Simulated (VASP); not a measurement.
# LaB4 (P4/mbm) in VASP: single point with PBE

Aim: the single point of LaB4 with PBE.

Program: VASP 6.6.1. These are calculated values, not measurements. Logs are shortened: lines on timing, memory, paths and dates and some standing lists are left out, and cuts for length are marked.

### 1 The cell of the first run

The structure is tetragonal, space group P4/mbm (No. 127). Conventional cell: a = 7.320 Å, b = 7.320 Å, c = 4.188 Å, α = 90.00°, β = 90.00°, γ = 90.00°. Within 3.9 Å of La (site symmetry m2m) lie 18 B at 2.81 to 3.15 Å and 5 La at 3.79 to 3.80 Å. Within 2.4 Å of B (site symmetry m) lie 5 B at 1.78 to 1.83 Å. B (site symmetry 4) has 5 B at 1.73 to 1.79 Å within 2.3 Å. B (site symmetry m2m) has 3 B at 1.78 to 1.84 Å within 2.4 Å.

### 2 Single point, PBE

INCAR reads:

```
PREC = Accurate ; ENCUT = 520
EDIFF = 1E-6 ; ISMEAR = 0
SIGMA = 0.1 ; LREAL = Auto
LASPH = True ; NELM = 100
ALGO = Fast ; ISIF = 2
LWAVE = False ; LCHARG = False
GGA = PE ; NBANDS = 62
```

KPOINTS reads:

```
Automatic mesh
0
Gamma
  4 4 4
```

POSCAR reads:

```
LaB4
1.0
    7.3196563700      0.0000000000      0.0000000000
    0.0000000000      7.3196563700      0.0000000000
    0.0000000000      0.0000000000      4.1875777200
La B
4 16
Direct
    0.6837738200      0.1837738200      0.0000000000
    0.8162261800      0.6837738200      0.0000000000
    0.1837738200      0.3162261800      0.0000000000
    0.3162261800      0.8162261800      0.0000000000
    0.4612155600      0.3271162200      0.5000000000
    0.5387844400      0.6728838100      0.5000000000
    0.3271162200      0.5387844400      0.5000000000
    0.6728838100      0.4612155600      0.5000000000
    0.0000000000      0.0000000000      0.2063991400
    0.5000000000      0.5000000000      0.7936008600
    0.0000000000      0.0000000000      0.7936008600
    0.5000000000      0.5000000000      0.2063991400
    0.0888133900      0.5888133600      0.5000000000
    0.4111866100      0.0888133900      0.5000000000
    0.5888133600      0.9111866400      0.5000000000
    0.9111866400      0.4111866100      0.5000000000
    0.1728837800      0.0387844400      0.5000000000
    0.9612155600      0.1728837800      0.5000000000
    0.0387844400      0.8271161900      0.5000000000
    0.8271161900      0.9612155600      0.5000000000
```

Potentials or basis: VASP PAW PBE potentials, release 64 (La, B).

Command:

```sh
> cat potpaw_PBE.64/La/POTCAR potpaw_PBE.64/B/POTCAR > POTCAR
> mpirun -np 1 vasp_std > vasp.out
```

OUTCAR:

```text
PREC = Accurate
   ENCUT = 520
   EDIFF = 1E-6
   ISMEAR = 0
   LREAL = Auto
   LASPH = True
   NELM = 100
   ISIF = 2
   GGA = PE

 ion  position               nearest neighbor table
   1  0.684  0.184  0.000-   9 2.81  10 2.81  11 2.81  12 2.81  20 2.85  20 2.85   5 2.85   5 2.85
                             8 2.92   8 2.92  18 2.92  18 2.92
   2  0.816  0.684  0.000-   9 2.81  10 2.81  11 2.81  12 2.81   8 2.85  19 2.85   8 2.85  19 2.85
                             6 2.92   6 2.92  20 2.92  20 2.92
   3  0.184  0.316  0.000-   9 2.81  10 2.81  11 2.81  12 2.81   7 2.85  18 2.85   7 2.85  18 2.85
                             5 2.92  17 2.92  17 2.92   5 2.92
   4  0.316  0.816  0.000-   9 2.81  10 2.81  11 2.81  12 2.81   6 2.85   6 2.85  17 2.85  17 2.85
                            19 2.92  19 2.92   7 2.92   7 2.92
   5  0.461  0.327  0.500-  14 1.78  12 1.79  10 1.79   7 1.83   8 1.83   1 2.85   1 2.85   3 2.92
                             3 2.92
   6  0.539  0.673  0.500-  15 1.78  12 1.79  10 1.79   7 1.83   8 1.83   4 2.85   4 2.85   2 2.92
                             2 2.92
   7  0.327  0.539  0.500-  13 1.78  12 1.79  10 1.79   5 1.83   6 1.83   3 2.85   3 2.85   4 2.92
                             4 2.92
   8  0.673  0.461  0.500-  16 1.78  12 1.79  10 1.79   5 1.83   6 1.83   2 2.85   2 2.85   1 2.92
                             1 2.92
   9  0.000  0.000  0.206-  11 1.73  17 1.79  18 1.79  19 1.79  20 1.79   2 2.81   3 2.81   4 2.81
                             1 2.81
  10  0.500  0.500  0.794-  12 1.73   7 1.79   5 1.79   8 1.79   6 1.79   2 2.81   3 2.81   4 2.81
                             1 2.81
  11  0.000  0.000  0.794-   9 1.73  17 1.79  18 1.79  19 1.79  20 1.79   2 2.81   3 2.81   4 2.81
                             1 2.81
  12  0.500  0.500  0.206-  10 1.73   7 1.79   5 1.79   8 1.79   6 1.79   2 2.81   3 2.81   4 2.81
                             1 2.81
  13  0.089  0.589  0.500-   7 1.78  19 1.78  16 1.84
  14  0.411  0.089  0.500-   5 1.78  17 1.78  15 1.84
  15  0.589  0.911  0.500-   6 1.78  20 1.78  14 1.84
  16  0.911  0.411  0.500-  18 1.78   8 1.78  13 1.84
  17  0.173  0.039  0.500-  14 1.78  11 1.79   9 1.79  18 1.83  19 1.83   4 2.85   4 2.85   3 2.92
                             3 2.92
  18  0.961  0.173  0.500-  16 1.78  11 1.79   9 1.79  17 1.83  20 1.83   3 2.85   3 2.85   1 2.92
                             1 2.92
  19  0.039  0.827  0.500-  13 1.78  11 1.79   9 1.79  17 1.83  20 1.83   2 2.85   2 2.85   4 2.92
                             4 2.92
  20  0.827  0.961  0.500-  15 1.78  11 1.79   9 1.79  18 1.83  19 1.83   1 2.85   1 2.85   2 2.92
                             2 2.92

  LATTYP: Found a simple tetragonal cell.
 ALAT       =     7.3196563700
 C/A-ratio  =     0.5721003157

  Lattice vectors:

 A1 = (   7.3196563700,   0.0000000000,   0.0000000000)
 A2 = (   0.0000000000,   7.3196563700,   0.0000000000)
 A3 = (   0.0000000000,   0.0000000000,   4.1875777200)

Analysis of symmetry for initial positions (statically):
=====================================================================
 Subroutine PRICEL returns:
 Original cell was already a primitive cell.

 Routine SETGRP: Setting up the symmetry group for a
 simple tetragonal supercell.

 Subroutine GETGRP returns: Found 16 space group operations
 (whereof  8 operations were pure point group operations)
 out of a pool of 16 trial point group operations.

The static configuration has the point symmetry C_4h.
 The point group associated with its full space group is D_4h.

Analysis of symmetry for dynamics (positions and initial velocities):
=====================================================================
 Subroutine PRICEL returns:
 Original cell was already a primitive cell.

 Routine SETGRP: Setting up the symmetry group for a
 simple tetragonal supercell.

 Subroutine GETGRP returns: Found 16 space group operations
 (whereof  8 operations were pure point group operations)
 out of a pool of 16 trial point group operations.

The dynamic configuration has the point symmetry C_4h.
 The point group associated with its full space group is D_4h.

 Subroutine INISYM returns: Found 16 space group operations
 (whereof  8 operations are pure point group operations),
 and found     1 'primitive' translations

----------------------------------------------------------------------------------------

                                     Primitive cell

  volume of cell :     224.3594

  direct lattice vectors                    reciprocal lattice vectors
     7.319656370  0.000000000  0.000000000     0.136618435  0.000000000  0.000000000
     0.000000000  7.319656370  0.000000000     0.000000000  0.136618435  0.000000000
     0.000000000  0.000000000  4.187577720     0.000000000  0.000000000  0.238801538

  length of vectors
     7.319656370  7.319656370  4.187577720     0.136618435  0.136618435  0.238801538

  position of ions in fractional coordinates (direct lattice)
     0.683773820  0.183773820  0.000000000
     0.816226180  0.683773820  0.000000000
     0.183773820  0.316226180  0.000000000
     0.316226180  0.816226180  0.000000000
     0.461215560  0.327116220  0.500000000
     0.538784440  0.672883810  0.500000000
[... 12 lines left out ...]
     0.038784440  0.827116190  0.500000000
     0.827116190  0.961215560  0.500000000

  ion indices of the primitive-cell ions
   primitive index   ion index
                 1           1
                 2           2
                 3           3
                 4           4
                 5           5
                 6           6
[... 12 lines left out ...]
                19          19
                20          20

----------------------------------------------------------------------------------------

 KPOINTS: Automatic mesh

Automatic generation of k-mesh.
 Grid dimensions read from file:
 generate k-points for:    4    4    4

 Generating k-lattice:

  Cartesian coordinates                     Fractional coordinates (reciprocal lattice)
     0.034154609  0.000000000  0.000000000     0.250000000  0.000000000  0.000000000
     0.000000000  0.034154609  0.000000000     0.000000000  0.250000000  0.000000000
     0.000000000  0.000000000  0.059700384     0.000000000  0.000000000  0.250000000

  Length of vectors
     0.034154609  0.034154609  0.059700384

  Shift w.r.t. Gamma in fractional coordinates (k-lattice)
     0.000000000  0.000000000  0.000000000

 Subroutine IBZKPT returns following result:
 ===========================================

 Found     18 irreducible k-points:

 Following reciprocal coordinates:
            Coordinates               Weight
  0.000000  0.000000  0.000000      1.000000
  0.250000  0.000000  0.000000      4.000000
  0.500000  0.000000  0.000000      2.000000
  0.250000  0.250000  0.000000      4.000000
  0.500000  0.250000  0.000000      4.000000
  0.500000  0.500000  0.000000      1.000000
[... 10 lines left out ...]
  0.500000  0.250000  0.500000      4.000000
  0.500000  0.500000  0.500000      1.000000
   k-points           NKPTS =     18   k-points in BZ     NKDIM =     18   number of bands    NBANDS=     62
   number of dos      NEDOS =    301   number of ions     NIONS =     20
   total plane-waves  NPLWV =  93312
   dimension x,y,z NGX =    54 NGY =   54 NGZ =   32
   dimension x,y,z NGXF=   108 NGYF=  108 NGZF=   64
   ions per type =               4  16
   NGX,Y,Z   is equivalent  to a cutoff of  12.26, 12.26, 12.70 a.u.
   NGXF,Y,Z  is equivalent  to a cutoff of  24.53, 24.53, 25.41 a.u.
 SYSTEM =  unknown system
   PREC   = accura    normal or accurate (medium, high low for compatibility)
   ISTART =      0    job   : 0-new  1-cont  2-samecut
   ICHARG =      2    charge: 1-file 2-atom 10-const
   ISPIN  =      1    spin polarized calculation?
   LNONCOLLINEAR =      F non collinear calculations
   LSORBIT =      F    spin-orbit coupling
   LASPH  =      T    aspherical Exc in radial PAW
   ENCUT  =  520.0 eV  38.22 Ry    6.18 a.u.  13.61 13.61  7.79*2*pi/ulx,y,z
   NELM   =    100;   NELMIN=  2; NELMDL= -5     # of ELM steps
   EDIFF  = 0.1E-05   stopping-criterion for ELM
   LREAL  =      T    real-space projection
   EDIFFG = 0.1E-04   stopping-criterion for IOM
   NSW    =      0    number of steps for IOM
   IBRION =     -1    ionic relax: 0-MD 1-quasi-New 2-CG
   NFREE  =      0    steps in history (QN), initial steepest desc. (CG)
   ISIF   =      2    stress and relaxation
   ISYM   =      2    0-nonsym 1-usesym 2-fastsym
   POTIM  = 0.5000    time-step for ionic-motion
   TEBEG  =    0.0;   TEEND  =   0.0 temperature during run
   PSTRESS=    0.0 pullay stress
   NELECT =      92.0000    total number of electrons
   NUPDOWN=      -1.0000    fix difference up-down
   EMIN   =  10.00;   EMAX   =-10.00  energy-range for DOS
   EFERMI =   0.00;   METHOD = LEGACY
   ISMEAR =     0;   SIGMA  =   0.10  broadening in eV -4-tet -1-fermi 0-gaus
   EFERMI_NEDOS =   21; number of points for ismear=-14 and -15
   IALGO  =     68    algorithm
   IMIX   =      4    mixing-type and parameters
     AMIX     =   0.40;   BMIX     =  1.00
     AMIX_MAG =   1.60;   BMIX_MAG =  1.00
  volume/ion in A,a.u.               =      11.22        75.70
  Fermi-wavevector in a.u.,A,eV,Ry     =   1.216250  2.298378 20.126594  1.479263
  Thomas-Fermi vector in A             =   2.351610
   LORBIT       =      0    0 simple, 1 ext, 2 COOP (PROOUT), +10 PAW based schemes
   GGA     = PE    functional components
   LHFCALC =     F    Hartree Fock is set to
   AEXX    =    0.0000 exact exchange contribution
   IVDW    =     0    specifies the selected vdW correction
   LEPSILON=     F    determine dielectric tensor
   LRPA    =     F    only Hartree local field effects (RPA)
 non-spin polarized calculation
 RMM-DIIS sequential band-by-band and
 Gauss-broadening in eV      SIGMA  =   0.10
  energy-cutoff  :      520.00
  volume of cell :      224.36
 maximum number of plane-waves:      6087
   NGX = 27   NGY = 27   NGZ = 15

 number of electron      92.0000002 magnetization

 Free energy of the ion-electron system (eV)
  ---------------------------------------------------
  ext. energy  EPLUGINS =         0.00000000
  ---------------------------------------------------
  free energy    TOTEN  =      -138.21062292 eV

  energy without entropy =     -138.20006816  energy(sigma->0) =     -138.20534554

 E-fermi :   8.5596     XC(G=0): -11.3487

 val. band max:        8.3901881023   @ k =   0.2500   0.2500   0.0000
 cond. band min:       8.5848085394   @ k =   0.2500   0.0000   0.2500
 fundamental gap:      0.1946204372
 Fermi energy:         8.5596219622

 k-point     1 :       0.0000    0.0000    0.0000
  band No.  band energies     occupation
      1     -23.4469      2.00000
      2     -23.3450      2.00000
      3     -23.3450      2.00000
      4     -23.3048      2.00000
      5      -8.6477      2.00000
      6      -7.8952      2.00000
[... 50 lines left out ...]
     57      11.1449      0.00000
     58      11.2872      0.00000

 k-point     2 :       0.2500    0.0000    0.0000
  band No.  band energies     occupation
      1     -23.4334      2.00000
      2     -23.3623      2.00000
      3     -23.3379      2.00000
      4     -23.3084      2.00000
      5      -8.5595      2.00000
      6      -8.0532      2.00000
[... 50 lines left out ...]
     57      11.1047      0.00000
     58      11.2749      0.00000
[... 913 lines left out ...]
     57      11.3147      0.00000
     58      11.3255      0.00000

 k-point    18 :       0.5000    0.5000    0.5000
  band No.  band energies     occupation
      1     -23.3496      2.00000
      2     -23.3496      2.00000
      3     -23.3218      2.00000
      4     -23.3218      2.00000
      5      -7.9185      2.00000
      6      -7.9185      2.00000
[... 50 lines left out ...]
     57      11.3138      0.00000
     58      11.3167      0.00000
 [bands above 58 left out]

------------------------ aborting loop because EDIFF is reached ----------------------------------------

  FORCE on cell =-STRESS in cart. coord.  units (eV):
  Direction    XX          YY          ZZ          XY          YZ          ZX
  --------------------------------------------------------------------------------------
  -------------------------------------------------------------------------------------
  Total       -0.6237416     -0.6237416     -0.9114959      0.0000000      0.0000000      0.0000000
  in kB       -4.4542138     -4.4542138     -6.5091015      0.0000000      0.0000000      0.0000000
  external PRESSURE =      -5.1391763 kB  Pullay stress =       0.0000000 kB

 VOLUME and BASIS-vectors are now :
 -----------------------------------------------------------------------------
  energy-cutoff  :      520.00
  volume of cell :      224.36
      direct lattice vectors                 reciprocal lattice vectors
     7.319656370  0.000000000  0.000000000     0.136618435  0.000000000  0.000000000
     0.000000000  7.319656370  0.000000000     0.000000000  0.136618435  0.000000000
     0.000000000  0.000000000  4.187577720     0.000000000  0.000000000  0.238801538

 POSITION                                       TOTAL-FORCE (eV/Angst)
 -----------------------------------------------------------------------------------
      5.00499      1.34516      0.00000        -0.046736     -0.046736     -0.000000
      5.97450      5.00499      0.00000         0.046736     -0.046736     -0.000000
      1.34516      2.31467      0.00000        -0.046736      0.046736     -0.000000
      2.31467      5.97450      0.00000         0.046736      0.046736     -0.000000
      3.37594      2.39438      2.09379        -0.024409     -0.116297     -0.000000
      3.94372      4.92528      2.09379         0.024409      0.116297     -0.000000
[... 12 lines left out ...]
      0.28389      6.05421      2.09379         0.024409     -0.116297     -0.000000
      6.05421      7.03577      2.09379        -0.116297     -0.024409     -0.000000
 -----------------------------------------------------------------------------------
    total drift:                                0.000010     -0.000010      0.000000

  FREE ENERGIE OF THE ION-ELECTRON SYSTEM (eV)
  ---------------------------------------------------
  free  energy   TOTEN  =      -138.2106229160 eV

  energy  without entropy=     -138.2000681602  energy(sigma->0) =     -138.20534554
```

It took 19 min on 1 thread of Intel Xeon 6975P-C (Granite Rapids), shared host; peak memory 0.4 GiB.

What came out:

| Quantity | Value |
| --- | --- |
| Free energy | -138.2106 eV |
| Pressure | -0.5 GPa |
| Largest force | 0.219 eV/Å |
| Band gap on the k mesh | zero (bands 46 and 47 overlap by 0.52 eV) |

Forces on the atoms (eV/Å):
```
La  -0.047 -0.047  0.000
La   0.047 -0.047  0.000
La  -0.047  0.047  0.000
La   0.047  0.047  0.000
B   -0.024 -0.116  0.000
B    0.024  0.116  0.000
B   -0.116  0.024  0.000
B    0.116 -0.024  0.000
B    0.000  0.000 -0.219
B    0.000  0.000  0.219
B    0.000  0.000  0.219
B    0.000  0.000 -0.219
B   -0.036 -0.036  0.000
B    0.036 -0.036  0.000
B   -0.036  0.036  0.000
B    0.036  0.036  0.000
B    0.116  0.024  0.000
B   -0.024  0.116  0.000
B    0.024 -0.116  0.000
B   -0.116 -0.024  0.000
```

Caveat: the k points lie up to 0.38 Å⁻¹ apart, too coarse for converged energies and pressures of a metal; spin-orbit coupling is left out, which moves the levels of the heavy elements.
